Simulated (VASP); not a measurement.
Set up this calculation in VASP 6.6.1, as the native input.

```yaml
Task: single point
Functional: PBE
Potentials_or_basis: VASP PAW PBE potentials, release 64 (Co, O)
Cutoff: 600 eV
k_mesh: 8 × 8 × 7
Occupations: gaussian, width 0.05 eV
Spin: collinear spin, ferromagnetic start
Starting_moments: "[0.96, 0.08] μB"
Hubbard_terms: Co d U = 7.0 eV, J = 0.7 eV
Dipole_correction: no
LDAUTYPE: 1
Hund's_J: 0.7
Further_INCAR_settings: ALGO = Normal; EDIFF = 1e-06; NBANDS = 18
```

The structure of CoO lies in POSCAR:

```
CoO
1.0
    2.8562992300      0.0000000000      0.0000000000
   -1.4281496100      2.4736276900      0.0000000000
    0.0000000000      0.0000000000      2.7876065300
Co O
1 1
Direct
    0.0000000000      0.0000000000      0.0000000000
    0.6666666667      0.3333333333      0.5000000000
```

The input as run:

INCAR

```
SYSTEM = CoO
PREC = Accurate
ENCUT = 600
EDIFF = 1E-6
ISMEAR = 0
SIGMA = 0.05
LREAL = .False.
LASPH = .True.
NELM = 200
ALGO = Normal
ISIF = 2
LWAVE = .False.
LCHARG = .False.
ISPIN = 2
MAGMOM = 0.96 0.08
LORBIT = 11
LMAXMIX = 4
LDAU = .True.
LDAUTYPE = 1
LDAUL = 2 -1
LDAUU = 7 0
LDAUJ = 0.7 0
LDAUPRINT = 1
GGA = PE
NBANDS = 18
GGA_COMPAT = .False.
```

KPOINTS

```
Automatic mesh
0
Gamma
  8 8 7
  0 0 0
```

Potentials or basis: VASP PAW PBE potentials, release 64 (Co, O).

Run with:

```bash
$ cat potpaw_PBE.64/Co/POTCAR potpaw_PBE.64/O/POTCAR > POTCAR
$ mpirun -np 1 vasp_std > vasp.out
```

It gave:

```yaml
Pressure: -5.6 GPa
Band_gap_on_the_k_mesh: zero (filled and empty bands overlap)
Net_moment: 3.00 μB per cell
Site_moments: Co +2.79; O +0.23 μB
Valence_electrons_inside_the_program's_atomic_spheres: Co 7.80; O 4.98
```

Caveat: the stress differs along the axes, from -13 to -2 GPa; a cell with one magnetic atom can't hold antiferromagnetic order, which such compounds often take.

Run time: 24 s on 1 thread of Intel Xeon 8481C, on a shared host, peak memory 0.16 GiB.
